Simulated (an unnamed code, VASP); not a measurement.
**Hf2Pd2Se2Br2O3 in VASP and in the unnamed code**

```
Hf Pd Se Br O
1.0
     5.76070    0.00000    0.00000
    -0.52247    5.84720    0.00000
    -1.48845   -0.88663    6.65037
Hf Pd Se Br O
2 2 2 2 3
Cartesian
  3.5663 2.0054 2.3269
  0.5360 2.1234 3.9504
  3.9014 0.0250 5.6428
  0.4486 4.9633 2.3858
  2.0505 1.5287 6.2325
  2.4084 4.1009 3.5262
  4.1661 5.6578 1.0212
  -0.4146 4.0351 5.7341
  4.5029 1.1680 3.9254
  1.7542 1.0717 2.7176
  -0.4211 3.0842 2.4395
```

Alike in both runs: task single point; functional r2SCAN0; k mesh 2 × 2 × 2; occupations fermi-dirac, width 0.05 eV; no spin polarisation.

|  | VASP | unnamed code |
| --- | --- | --- |
| version | VASP 6.6.1 | unnamed code |
| potentials or method | VASP PAW PBE potentials, release 64 (Hf_pv, Pd, Se, Br, O) | unnamed-code PAW |
| plane-wave cutoff (eV) | 520 | 500 |
| valence electrons in the cell | 84 | 152 |

|  | VASP | unnamed code | unnamed code less VASP |
| --- | --- | --- | --- |
| gap on the k mesh at the Fermi level (eV) | 2.17 | 2.13 | -0.046 |
| least direct gap on the mesh (eV) | 2.17 | 2.13 | -0.046 |
| pressure (GPa) | -4.8 | -3.6 | +1.25 |
| traceless stress, the component that is largest in VASP (GPa) | -0.94 | -0.66 | +0.282 |
| rms of the force components (eV/Å) | 0.279 | 0.211 | -0.0677 |

VASP's potentials were made for PBE, not for r2SCAN0. Atom by atom the forces differ by 0.106 eV/Å (rms over components). The functional is the same, so the differences come from potentials, cutoffs and numerics. VASP's potentials hold 84 valence electrons a cell and the unnamed code's 152, so a difference there can come from the potentials and not from the codes.

The k mesh is coarse, so the values compare programs but aren't converged. Spin-orbit coupling is off throughout.

Run times:

|  | VASP | unnamed code |
| --- | --- | --- |
| wall time | not given | 80 s |
| run on | 2 cores (one MPI rank each) | 8 threads |
| processor | Intel Xeon Platinum 8488C (Sapphire Rapids) | Arm Neoverse V1 |
| launch command | `mpirun -np 2 vasp_std > vasp.out` | `dft run input.yaml --threads 8 --pin off --max-ram 20480MiB --backend cpu --events-out ev --progress --plain --runs-dir out` |

Each time is that of a single run on a shared host, so it is rough. A run may also have computed things that aren't shown. The unnamed code was a development build. These times show the scale of the cost.
